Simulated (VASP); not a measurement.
# CaF3 (I4/mmm) in VASP: single point with r2SCAN

Aim: the single point of CaF3 with r2SCAN.

All numbers are computed with VASP 6.6.1; they aren't measurements. Logs are shortened: lines on timing, memory, paths and dates and some standing lists are left out, and cuts for length are marked.

## (1) The cell of the first run

The structure is tetragonal, space group I4/mmm (No. 139). The conventional cell has a = 3.816 Å, b = 3.816 Å, c = 6.178 Å, α = 90.00°, β = 90.00°, γ = 90.00°. Within 3.2 Å of Ca (site symmetry 4/mmm) lie 14 F at 2.45 to 3.09 Å. F (site symmetry -4m2) has 4 Ca at 2.45 Å and 10 F at 2.45 to 3.09 Å within 3.2 Å. Within 3.2 Å of F (site symmetry 4/mmm) lie 8 F at 2.45 Å and 6 Ca at 2.70 to 3.09 Å.

## (2) Single point, r2SCAN, collinear spin

The input, POSCAR:

```
CaF3
1.0
   -1.9077757083      1.9077757083      3.0889689787
    1.9077757083     -1.9077757083      3.0889689787
    1.9077757083      1.9077757083     -3.0889689787
Ca F
1 3
Direct
    0.0000000000      0.0000000000      0.0000000000
    0.7500000000      0.2500000000      0.5000000000
    0.2500000000      0.7500000000      0.5000000000
    0.5000000000      0.5000000000      0.0000000000
```

The input, INCAR.step1:

```
ALGO = Normal
EDIFF = 1E-4
ENCUT = 520
GGA = PE
ISMEAR = 0
ISPIN = 2
LASPH = T
LCHARG = F
LREAL = F
LWAVE = T
MAGMOM = 0 0.2 0.2 0.71
NBANDS = 28
NELM = 150
PREC = Accurate
SIGMA = 0.15
```

The input, INCAR.step2:

```
ALGO = Normal
EDIFF = 1E-7
ENCUT = 520
ISIF = 2
ISMEAR = 0
ISPIN = 2
ISTART = 1
LASPH = T
LCHARG = F
LMIXTAU = T
LORBIT = 11
LREAL = F
LWAVE = F
MAGMOM = 0 0.2 0.2 0.71
METAGGA = R2SCAN
NBANDS = 28
NELM = 150
PREC = Accurate
SIGMA = 0.15
```

The input, KPOINTS:

```
k-points
0
Gamma
  12 12 12
```

Potentials or basis: VASP PAW PBE potentials, release 64 (Ca_sv, F).

Run with:

```console
> cat potpaw_PBE.64/Ca_sv/POTCAR potpaw_PBE.64/F/POTCAR > POTCAR
> cp INCAR.step1 INCAR
> mpirun -np 1 vasp_std > vasp.out
> cp INCAR.step2 INCAR
> mpirun -np 1 vasp_std > vasp.out
```

OUTCAR:

```text
EDIFF = 1E-7
   ENCUT = 520
   ISIF = 2
   ISMEAR = 0
   ISPIN = 2
   ISTART = 1
   LASPH = T
   LORBIT = 11
   LREAL = F
   METAGGA = R2SCAN
   NELM = 150
   PREC = Accurate

 ion  position               nearest neighbor table
   1  0.000  0.000  0.000-   2 2.45   3 2.45   2 2.45   3 2.45   2 2.45   3 2.45   2 2.45   3 2.45

   2  0.750  0.250  0.500-   1 2.45   1 2.45   1 2.45   1 2.45
   3  0.250  0.750  0.500-   1 2.45   1 2.45   1 2.45   1 2.45
   4  0.500  0.500  0.000-

  LATTYP: Found a body centered tetragonal cell.
 ALAT       =     3.8155514166
 C/A-ratio  =     1.6191468238

  Lattice vectors:

 A1 = (  -1.9077757083,   1.9077757083,   3.0889689787)
 A2 = (   1.9077757083,  -1.9077757083,   3.0889689787)
 A3 = (   1.9077757083,   1.9077757083,  -3.0889689787)

Analysis of symmetry for initial positions (statically):
=====================================================================
 Subroutine PRICEL returns:
 Original cell was already a primitive cell.

 Routine SETGRP: Setting up the symmetry group for a
 body centered tetragonal supercell.

 Subroutine GETGRP returns: Found 16 space group operations
 (whereof 16 operations were pure point group operations)
 out of a pool of 16 trial point group operations.

The static configuration has the point symmetry D_4h.

Analysis of symmetry for dynamics (positions and initial velocities):
=====================================================================
 Subroutine PRICEL returns:
 Original cell was already a primitive cell.

 Routine SETGRP: Setting up the symmetry group for a
 body centered tetragonal supercell.

 Subroutine GETGRP returns: Found 16 space group operations
 (whereof 16 operations were pure point group operations)
 out of a pool of 16 trial point group operations.

The dynamic configuration has the point symmetry D_4h.

Analysis of structural, dynamic, and magnetic symmetry:
=====================================================================
 Subroutine PRICEL returns:
 Original cell was already a primitive cell.

 Routine SETGRP: Setting up the symmetry group for a
 body centered tetragonal supercell.

 Subroutine GETGRP returns: Found 16 space group operations
 (whereof 16 operations were pure point group operations)
[... 129 lines left out ...]
  Thomas-Fermi vector in A             =   2.564269
   LORBIT       =     11    0 simple, 1 ext, 2 COOP (PROOUT), +10 PAW based schemes
   METAGGA = R2SCAN    functional components
   LHFCALC =     F    Hartree Fock is set to
   AEXX    =    0.0000 exact exchange contribution
   IVDW    =     0    specifies the selected vdW correction
   LEPSILON=     F    determine dielectric tensor
   LRPA    =     F    only Hartree local field effects (RPA)
 spin polarized calculation
 Gauss-broadening in eV      SIGMA  =   0.15
  energy-cutoff  :      520.00
  volume of cell :       44.97
 maximum number of plane-waves:      1226
   NGX = 15   NGY = 15   NGZ = 15

 number of electron      31.0000013 magnetization       1.0000001

 Free energy of the ion-electron system (eV)
  ---------------------------------------------------
  ext. energy  EPLUGINS =         0.00000000
  ---------------------------------------------------
  free energy    TOTEN  =       -28.19901542 eV

  energy without entropy =      -28.19164159  energy(sigma->0) =      -28.19532850

 E-fermi :  -0.5026     XC(G=0): -11.2139

 val. band max:       -0.5205598560   @ k =  -0.2500  -0.3333   0.2500
 cond. band min:      -0.5024592744   @ k =  -0.3333  -0.3333   0.2500
 fundamental gap:      0.0181005816
 Fermi energy:        -0.5025581470

 spin component 1

 k-point     1 :       0.0000    0.0000    0.0000
  band No.  band energies     occupation
      1     -38.6062      1.00000
      2     -23.8829      1.00000
      3     -21.8177      1.00000
      4     -21.5523      1.00000
      5     -18.6721      1.00000
      6     -18.6686      1.00000
[... 709 lines left out ...]
     26      21.0077      0.00000
     27      21.9260      0.00000

 [... further k-points ...]

 spin component 2

 k-point     1 :       0.0000    0.0000    0.0000
  band No.  band energies     occupation
      1     -38.6106      1.00000
      2     -22.6060      1.00000
      3     -21.1310      1.00000
      4     -20.9634      1.00000
      5     -18.6769      1.00000
      6     -18.6737      1.00000
[... 709 lines left out ...]
     26      21.2212      0.00000
     27      22.0885      0.00000

 [... further k-points ...]

 [bands above 27 left out]

------------------------ aborting loop because EDIFF is reached ----------------------------------------

  FORCE on cell =-STRESS in cart. coord.  units (eV):
  Direction    XX          YY          ZZ          XY          YZ          ZX
  --------------------------------------------------------------------------------------
  -------------------------------------------------------------------------------------
  Total        0.0180058      0.0180058      0.0502510      0.0000000      0.0000000      0.0000000
  in kB        0.6414968      0.6414968      1.7903063      0.0000000      0.0000000      0.0000000
  external PRESSURE =       1.0244333 kB  Pullay stress =       0.0000000 kB

 VOLUME and BASIS-vectors are now :
 -----------------------------------------------------------------------------
  energy-cutoff  :      520.00
  volume of cell :       44.97
      direct lattice vectors                 reciprocal lattice vectors
    -1.907775708  1.907775708  3.088968979     0.000000000  0.262085316  0.161866307
     1.907775708 -1.907775708  3.088968979     0.262085316  0.000000000  0.161866307
     1.907775708  1.907775708 -3.088968979     0.262085316  0.262085316  0.000000000

 POSITION                                       TOTAL-FORCE (eV/Angst)
 -----------------------------------------------------------------------------------
      0.00000      0.00000      0.00000        -0.000000      0.000000     -0.000000
      0.00000      1.90778      1.54448         0.000000      0.000000      0.000000
      1.90778      0.00000      1.54448         0.000000     -0.000000     -0.000000
      0.00000      0.00000      3.08897        -0.000000      0.000000     -0.000000
 -----------------------------------------------------------------------------------
    total drift:                               -0.000000     -0.000000      0.000000

  FREE ENERGIE OF THE ION-ELECTRON SYSTEM (eV)
  ---------------------------------------------------
  free  energy   TOTEN  =       -28.1990154167 eV

  energy  without entropy=      -28.1916415850  energy(sigma->0) =      -28.19532850

 total charge

# of ion       s       p       d       tot
------------------------------------------
    1        2.009   5.856   0.158   8.023
    2        1.744   4.354   0.000   6.099
    3        1.744   4.354   0.000   6.099
    4        1.761   4.167   0.000   5.928
--------------------------------------------------
tot          7.259  18.732   0.158  26.148

 magnetization (x)

# of ion       s       p       d       tot
------------------------------------------
    1       -0.001   0.000  -0.004  -0.005
    2        0.001   0.173   0.000   0.174
    3        0.001   0.173   0.000   0.174
    4        0.004   0.588   0.000   0.592
--------------------------------------------------
tot          0.005   0.935  -0.004   0.936
```

OUTCAR.step1:

```text
EDIFF = 1E-4
   ENCUT = 520
   GGA = PE
   ISMEAR = 0
[... 1693 lines left out ...]
      0.00000      0.00000      0.00000         0.000000      0.000000     -0.000000
      0.00000      1.90778      1.54448        -0.000000      0.000000      0.000000
      1.90778      0.00000      1.54448         0.000000     -0.000000     -0.000000
      0.00000      0.00000      3.08897         0.000000      0.000000     -0.000000
 -----------------------------------------------------------------------------------
    total drift:                               -0.000000     -0.000000      0.000000

  FREE ENERGIE OF THE ION-ELECTRON SYSTEM (eV)
  ---------------------------------------------------
  free  energy   TOTEN  =       -18.1343869258 eV

  energy  without entropy=      -18.0952753833  energy(sigma->0) =      -18.11483115
```

OSZICAR.step1:

```text
N       E                     dE             d eps       ncg     rms          rms(c)
DAV:   1     0.255403590456E+03    0.25540E+03   -0.16619E+04 18256   0.112E+03
DAV:   2    -0.529962294723E+01   -0.26070E+03   -0.24867E+03 20472   0.325E+02
DAV:   3    -0.186433601724E+02   -0.13344E+02   -0.13169E+02 22580   0.738E+01
DAV:   4    -0.189595249256E+02   -0.31616E+00   -0.31566E+00 24732   0.962E+00
DAV:   5    -0.189618774927E+02   -0.23526E-02   -0.23524E-02 21352   0.802E-01    0.833E+00
DAV:   6    -0.182471673445E+02    0.71471E+00   -0.59658E+00 21080   0.160E+01    0.664E+00
DAV:   7    -0.181183427971E+02    0.12882E+00   -0.11885E+00 20528   0.787E+00    0.282E+00
DAV:   8    -0.181393552518E+02   -0.21012E-01   -0.11741E-01 21600   0.250E+00    0.161E+00
DAV:   9    -0.181415962211E+02   -0.22410E-02   -0.22015E-01 21420   0.252E+00    0.146E+00
DAV:  10    -0.181343429407E+02    0.72533E-02   -0.51606E-02 21636   0.149E+00    0.444E-01
DAV:  11    -0.181343370858E+02    0.58549E-05   -0.38870E-03 20672   0.396E-01    0.268E-01
DAV:  12    -0.181342370556E+02    0.10003E-03   -0.12944E-03 21452   0.248E-01    0.134E-01
DAV:  13    -0.181343935070E+02   -0.15645E-03   -0.52820E-04 19692   0.131E-01    0.758E-02
DAV:  14    -0.181343869258E+02    0.65812E-05   -0.29532E-05  9852   0.459E-02
   1 F= -.18134387E+02 E0= -.18114831E+02  d E =-.391115E-01  mag=     1.0000
```

Run time: 11 min. Hardware: 1 thread of Intel Xeon 6975P-C (Granite Rapids), shared host; peak memory 0.42 GiB.

What came out:

```yaml
Free_energy: -28.1990 eV
Pressure: 0.1 GPa
Band_gap_on_the_k_mesh: zero (filled and empty bands overlap)
Net_moment: 1.00 μB per cell
Site_moments: Ca -0.01; F +0.17, +0.59 (each value once) μB
Valence_electrons_inside_the_program's_atomic_spheres: Ca 8.02; F 6.10, 5.93 (each value once)
```

Stress tensor (GPa, compression positive):
```
0.06 0.00 0.00
0.00 0.06 0.00
0.00 0.00 0.18
```

Caveat: the PAW data sets were made with another functional, which shifts forces and pressure a little.
